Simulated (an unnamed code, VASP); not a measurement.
# Pt: VASP beside the unnamed code

The input INCAR:

```
SYSTEM = Pt
PREC = Accurate
ENCUT = 520
EDIFF = 1E-6
ISMEAR = -1
SIGMA = 0.1
LREAL = .FALSE.
LASPH = .TRUE.
NELM = 100
ALGO = Normal
ISIF = 2
LWAVE = .FALSE.
LCHARG = .FALSE.
GGA = CA
NBANDS = 11
```

File KPOINTS:

```
Automatic mesh
0
G
  7 7 7
  0 0 0
```

POSCAR

```
Pt
1.0
    0.0000000000      1.9474302061      1.9474302061
    1.9474302061      0.0000000000      1.9474302061
    1.9474302061      1.9474302061      0.0000000000
Pt
1
Direct
    0.0000000000      0.0000000000      0.0000000000
```

Input for the unnamed code:

```yaml
crystal:
  lattice:
    - [0.0, 1.9474302061, 1.9474302061]
    - [1.9474302061, 0.0, 1.9474302061]
    - [1.9474302061, 1.9474302061, 0.0]
  atoms:
    - { symbol: Pt, position: [0.0, 0.0, 0.0] }
hamiltonian:
  xc: lda
  pseudopotentials:
    kind: paw
    paw:
      Pt: "pseudopotentials/Pt.paw"
basis:
  ecutwfc: 420
  fft_grid_basis: typed
kpoints:
  mp_grid: { grid: [7, 7, 7], shift: [0, 0, 0] }
magnetization:
  spin_polarized: false
scf:
  occupations: { method: fermi_dirac, width: 0.1 }
  lower_state_search: "off"
output:
  stress: true
```

Alike in both runs: task single point; functional LDA; k mesh 7 × 7 × 7; occupations fermi-dirac, width 0.1 eV; no spin polarisation.

|  | VASP | unnamed code |
| --- | --- | --- |
| version | VASP 6.6.1 | unnamed code |
| potentials or method | VASP PAW LDA potentials, release 64 (Pt), cutoff 520 eV | plane waves (420 eV) with PAW, scalar-relativistic |
| valence electrons in the cell | 10 | 18 |

The unnamed code gave:

| Property | Result |
| --- | --- |
| pressure (GPa) | 1.7 |

Q: Estimate VASP's values.

A: Pressure (GPa): 2.5.

LDA's correlation is that of Perdew and Zunger in VASP and of Perdew and Wang (1992) in the unnamed code. VASP's potentials hold 10 valence electrons a cell and the unnamed code's 18, so a difference there can come from the potentials and not from the codes.

The k mesh is coarse, so the values compare programs but aren't converged. Neither program's run includes spin-orbit coupling.

How long it took:

|  | VASP | unnamed code |
| --- | --- | --- |
| wall time | not given | 0.31 s |
| run on | 1 core | 2 threads |
| processor | Intel Xeon Platinum 8559C (Emerald Rapids) | Arm Neoverse V2 |
| launch command | `mpirun -np 1 vasp_std > vasp.out` | `dft run input.yaml --threads 2 --pin off --max-ram 5120MiB --backend cpu --events-out ev --progress --plain --runs-dir out` |

Each run was timed once on a shared host, so it is rough. A time includes anything else that the run computed. The unnamed code was a development build.
